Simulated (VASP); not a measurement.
A run of VASP 6.6.1 is set up as follows.

Contents of INCAR:

```
SYSTEM = NiO2
PREC     = Accurate       ! precision mode
ENCUT    = 700            ! plane-wave cutoff, eV
EDIFF    = 1E-6           ! SCF threshold, eV
ISMEAR   = 0              ! smearing method
SIGMA    = 0.05           ! smearing width, eV
LREAL    = .FALSE.        ! projectors in reciprocal space
LASPH    = .TRUE.         ! aspherical terms in the spheres
NELM     = 120            ! most SCF steps
ALGO     = Normal         ! electronic algorithm
ISIF     = 2              ! what is computed and relaxed
LWAVE    = .FALSE.        ! write WAVECAR
LCHARG   = .TRUE.         ! write CHGCAR
LELF     = .TRUE.         ! ELF
LVHAR    = .TRUE.       
NBANDS   = 22             ! bands
GGA_COMPAT= .FALSE.
```

Contents of KPOINTS:

```
regular mesh
0
G
  12 12 6
  0 0 0
```

File POSCAR:

```
NiO2
1.0
    2.6872726493      0.0000000000      0.0000000000
   -1.3436363247      2.3272463812      0.0000000000
    0.0000000000      0.0000000000      4.4458238710
Ni O
1 2
Direct
    0.0000000000      0.0000000000      0.5000000000
    0.6666666667      0.3333333333      0.7067356968
    0.3333333333      0.6666666667      0.2932643032
```

Potentials or basis: VASP PAW LDA potentials, release 64 (Ni_sv_GW, O).

The run is started by

```console
$ cat potpaw_LDA.64/Ni_sv_GW/POTCAR potpaw_LDA.64/O/POTCAR > POTCAR
$ mpirun -np 1 vasp_std > vasp.out
```

Problem. Predict the pressure.

Solution. 17.1 GPa.

Problem. Estimate the largest force.

Solution. 0.994 eV/Å.

Problem. Estimate the band gap on the k mesh.

Solution. 0.97 eV (least direct gap 1.24 eV).

Forces in eV/Å, atoms in the order of the input:
```
Ni   0.000  0.000  0.000
O    0.000  0.000  0.994
O    0.000  0.000 -0.994
```

Caveat: the stress differs along the axes, from 9 to 21 GPa; the run has no spin polarisation. A k mesh can miss the band edges.

The LDA single point behind this (3 atoms in its input) took 60 s (wall time) on one MPI rank of Intel Xeon Platinum 8488C (Sapphire Rapids). The host was shared with other jobs, which can slow a run.
